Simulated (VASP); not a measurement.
# TiCl2 in VASP: single point with PBE

Aim: the single point of TiCl2 with PBE.

All numbers are computed with VASP 6.6.1; they aren't measurements. Logs are shortened: lines on timing, memory, paths and dates and some standing lists are left out, and cuts for length are marked.

## (1) The cell of the first run

The cell holds a sheet with vacuum, 3 atoms: a = 3.277 Å, b = 3.277 Å, c = 29.738 Å, α = 90.00°, β = 90.00°, γ = 120.00°.

## (2) Single point, PBE, non-collinear spin, zero start, spin-orbit coupling

The input, INCAR:

```
SYSTEM = TiCl2
ALGO = Normal
DIPOL = 0.5 0.5 0.286
EDIFF = 1E-6
ENCUT = 400
GGA = PE
GGA_COMPAT = .FALSE.
IDIPOL = 3
ISIF = 2
ISMEAR = -1
LASPH = .TRUE.
LCHARG = .FALSE.
LDIPOL = .TRUE.
LMAXMIX = 4
LORBIT = 11
LORBMOM = .TRUE.
LREAL = .FALSE.
LSORBIT = .TRUE.
LWAVE = .FALSE.
MAGMOM = 0 0 0 0 0 0 0 0 0
NBANDS = 39
NELM = 200
NELMDL = -8
PREC = Accurate
SIGMA = 0.05
```

The input, KPOINTS:

```
k-points
0
G
  9 9 1
  0 0 0
```

The input, POSCAR:

```
TiCl2
1.0
    3.2773597006     -0.0000002847      0.0000000000
   -1.6386796038      2.8382769004      0.0000000000
    0.0000000000      0.0000000000     29.7377532000
Ti Cl
1 2
Direct
    0.0000000000      0.0000000000      0.2858319505
    0.6666666667      0.3333333333      0.2326171787
    0.6666666667      0.3333333333      0.3390467223
```

Potentials or basis: VASP PAW PBE potentials, release 64 (Ti_sv, Cl).

Run with:

```
cat potpaw_PBE.64/Ti_sv/POTCAR potpaw_PBE.64/Cl/POTCAR > POTCAR
mpirun -np 1 vasp_ncl > vasp.out
```

OUTCAR:

```text
SYSTEM = TiCl2
   EDIFF = 1E-6
   ENCUT = 400
   GGA = PE
   ISIF = 2
   ISMEAR = -1
   LASPH = .TRUE.
   LORBIT = 11
   LREAL = .FALSE.
   LSORBIT = .TRUE.
   NELM = 200
   NELMDL = -8
   PREC = Accurate

 ion  position               nearest neighbor table
   1  0.000  0.000  0.286-   2 2.47   3 2.47   2 2.47   3 2.47   2 2.47   3 2.47
   2  0.667  0.333  0.233-   1 2.47   1 2.47   1 2.47
   3  0.667  0.333  0.339-   1 2.47   1 2.47   1 2.47

  LATTYP: Found a hexagonal cell.
 ALAT       =     3.2773597006
 C/A-ratio  =     9.0736922147

  Lattice vectors:

 A1 = (   3.2773597006,  -0.0000002847,   0.0000000000)
 A2 = (  -1.6386796038,   2.8382769004,   0.0000000000)
 A3 = (   0.0000000000,   0.0000000000,  29.7377532000)

Analysis of symmetry for initial positions (statically):
=====================================================================
 Subroutine PRICEL returns:
 Original cell was already a primitive cell.

 Routine SETGRP: Setting up the symmetry group for a
 hexagonal supercell.

 Subroutine GETGRP returns: Found 12 space group operations
 (whereof  6 operations were pure point group operations)
 out of a pool of 24 trial point group operations.

The static configuration has the point symmetry C_3v.
 The point group associated with its full space group is D_3h.

Analysis of symmetry for dynamics (positions and initial velocities):
=====================================================================
 Subroutine PRICEL returns:
 Original cell was already a primitive cell.

 Routine SETGRP: Setting up the symmetry group for a
 hexagonal supercell.

 Subroutine GETGRP returns: Found 12 space group operations
 (whereof  6 operations were pure point group operations)
 out of a pool of 24 trial point group operations.

The dynamic configuration has the point symmetry C_3v.
 The point group associated with its full space group is D_3h.

Analysis of structural, dynamic, and magnetic symmetry:
=====================================================================
 Subroutine PRICEL returns:
 Original cell was already a primitive cell.

 Routine SETGRP: Setting up the symmetry group for a
 hexagonal supercell.

 Subroutine GETGRP returns: Found 12 space group operations
 (whereof  6 operations were pure point group operations)
 out of a pool of 24 trial point group operations.

The overall configuration has the point symmetry C_3v.
 The point group associated with its full space group is D_3h.
[... 962 lines left out ...]
      0.00000      0.00000      8.50000         0.000000     -0.000000      0.000000
      1.63868      0.94609      6.91751        -0.000000      0.000000     -0.025421
      1.63868      0.94609     10.08249        -0.000000     -0.000000      0.025421
 -----------------------------------------------------------------------------------
    total drift:                               -0.000000      0.000000     -0.000054

  FREE ENERGIE OF THE ION-ELECTRON SYSTEM (eV)
  ---------------------------------------------------
  free  energy   TOTEN  =       -16.0730053420 eV

  energy  without entropy=      -16.0729933751  energy(sigma->0) =      -16.07299936

 vacuum level on the upper side and lower side of the slab         2.199         2.199

 orbital moment (x)

 # of ion     p       d       tot
 ----------------------------------------
  1         0.000   0.000   0.000
  2        -0.000   0.000  -0.000
  3        -0.000   0.000  -0.000
 ----------------------------------------
           -0.000   0.000  -0.000

 orbital moment (y)

 # of ion     p       d       tot
 ----------------------------------------
  1        -0.000   0.000   0.000
  2         0.000   0.000   0.000
  3        -0.000   0.000  -0.000
 ----------------------------------------
            0.000   0.000   0.000

 orbital moment (z)

 # of ion     p       d       tot
 ----------------------------------------
  1        -0.000  -0.000  -0.000
  2         0.000   0.000   0.000
  3         0.000   0.000   0.000
 ----------------------------------------
           -0.000  -0.000  -0.000

 Spin-Orbit-Coupling matrix elements

 Ion:    1  E_soc:     -0.0110281
 l=   1
     0.0000000    -0.0017190    -0.0017271
    -0.0017190     0.0000000    -0.0017190
    -0.0017271    -0.0017190     0.0000000
 l=   2
     0.0000000    -0.0000169     0.0000000    -0.0000169    -0.0001094
    -0.0000169     0.0000000    -0.0000816    -0.0000090    -0.0000169
     0.0000000    -0.0000816     0.0000000    -0.0000816     0.0000000
    -0.0000169    -0.0000090    -0.0000816     0.0000000    -0.0000169
    -0.0001094    -0.0000169     0.0000000    -0.0000169     0.0000000
 l=   3
     0.0000000     0.0000000     0.0000000     0.0000000     0.0000000     0.0000000     0.0000000
     0.0000000     0.0000000     0.0000000     0.0000000     0.0000000     0.0000000     0.0000000
     0.0000000     0.0000000     0.0000000     0.0000000     0.0000000     0.0000000     0.0000000
     0.0000000     0.0000000     0.0000000     0.0000000     0.0000000     0.0000000     0.0000000
[... 29 lines left out ...]
 l=   2
     0.0000000     0.0000000     0.0000000     0.0000000     0.0000000
     0.0000000     0.0000000     0.0000000     0.0000000     0.0000000
     0.0000000     0.0000000     0.0000000     0.0000000     0.0000000
     0.0000000     0.0000000     0.0000000     0.0000000     0.0000000
     0.0000000     0.0000000     0.0000000     0.0000000     0.0000000
 l=   3
     0.0000000     0.0000000     0.0000000     0.0000000     0.0000000     0.0000000     0.0000000
     0.0000000     0.0000000     0.0000000     0.0000000     0.0000000     0.0000000     0.0000000
     0.0000000     0.0000000     0.0000000     0.0000000     0.0000000     0.0000000     0.0000000
     0.0000000     0.0000000     0.0000000     0.0000000     0.0000000     0.0000000     0.0000000
     0.0000000     0.0000000     0.0000000     0.0000000     0.0000000     0.0000000     0.0000000
     0.0000000     0.0000000     0.0000000     0.0000000     0.0000000     0.0000000     0.0000000
     0.0000000     0.0000000     0.0000000     0.0000000     0.0000000     0.0000000     0.0000000

 total charge

# of ion       s       p       d       tot
------------------------------------------
    1        2.130   6.113   1.952  10.195
    2        1.602   3.533   0.000   5.135
    3        1.602   3.533   0.000   5.135
--------------------------------------------------
tot          5.335  13.179   1.952  20.466

 magnetization (x)

# of ion       s       p       d       tot
------------------------------------------
    1        0.000   0.000   0.000   0.000
    2        0.000  -0.000   0.000  -0.000
    3       -0.000   0.000   0.000   0.000
--------------------------------------------------
tot          0.000   0.000   0.000   0.000

 magnetization (y)

# of ion       s       p       d       tot
------------------------------------------
    1        0.000  -0.000  -0.000  -0.000
    2        0.000  -0.000   0.000  -0.000
    3        0.000   0.000   0.000   0.000
--------------------------------------------------
tot          0.000  -0.000  -0.000  -0.000

 magnetization (z)

# of ion       s       p       d       tot
------------------------------------------
    1        0.000  -0.000   0.000  -0.000
    2       -0.000   0.000   0.000   0.000
    3       -0.000   0.000   0.000   0.000
--------------------------------------------------
tot         -0.000   0.000   0.000   0.000
```

OSZICAR:

```text
N       E                     dE             d eps       ncg     rms          rms(c)
DAV:   1     0.235613476450E+03    0.23561E+03   -0.99859E+03  1802   0.856E+02
DAV:   2     0.220591991762E+02   -0.21355E+03   -0.20560E+03  2028   0.257E+02
DAV:   3    -0.145554932307E+02   -0.36615E+02   -0.36307E+02  2186   0.103E+02
[... 20 lines left out ...]
DAV:  24    -0.160729918436E+02   -0.72584E-05   -0.18017E-07  1278   0.161E-03    0.140E-03
DAV:  25    -0.160729978293E+02   -0.59857E-05   -0.17697E-07  1270   0.135E-03    0.333E-04
DAV:  26    -0.160730030341E+02   -0.52048E-05   -0.20219E-07  1297   0.111E-03    0.225E-04
DAV:  27    -0.160730046243E+02   -0.15903E-05   -0.41326E-08  1198   0.607E-04    0.135E-04
DAV:  28    -0.160730053420E+02   -0.71765E-06   -0.84726E-09  1056   0.371E-04
   1 F= -.16073005E+02 E0= -.16072999E+02  d E =-.119669E-04  mag=     0.0000    -0.0000     0.0000
```

stdout:

```text
POSCAR found type information on POSCAR TiCl
 POSCAR found :  2 types and       3 ions
 scaLAPACK will be used
 LDA part: xc-table for (Slater+PW92), standard interpolation
 POSCAR, INCAR and KPOINTS ok, starting setup
 FFT: planning ... GRIDC
 FFT: planning ... GRID_SOFT
 FFT: planning ... GRID
 WAVECAR not read
 entering main loop
```

Run time: 13 min. Hardware: 1 thread of Oxide Virtual Turin-like, shared host; peak memory 0.81 GiB.

Results:

| Property | Result |
| --- | --- |
| Free energy | -16.0730 eV |
| Largest force | 0.025 eV/Å |
| Net moment | 0.00 μB per cell |
| Valence electrons inside the program's atomic spheres | Ti 10.20; Cl 5.13 |

Forces in eV/Å, atoms in the order of the input:
```
Ti   0.000  0.000  0.000
Cl   0.000  0.000 -0.025
Cl   0.000  0.000  0.025
```

Moments on the atoms (μB; x, y, z):
```
Ti  0.00 0.00 0.00
Cl  0.00 0.00 0.00
Cl  0.00 0.00 0.00
```
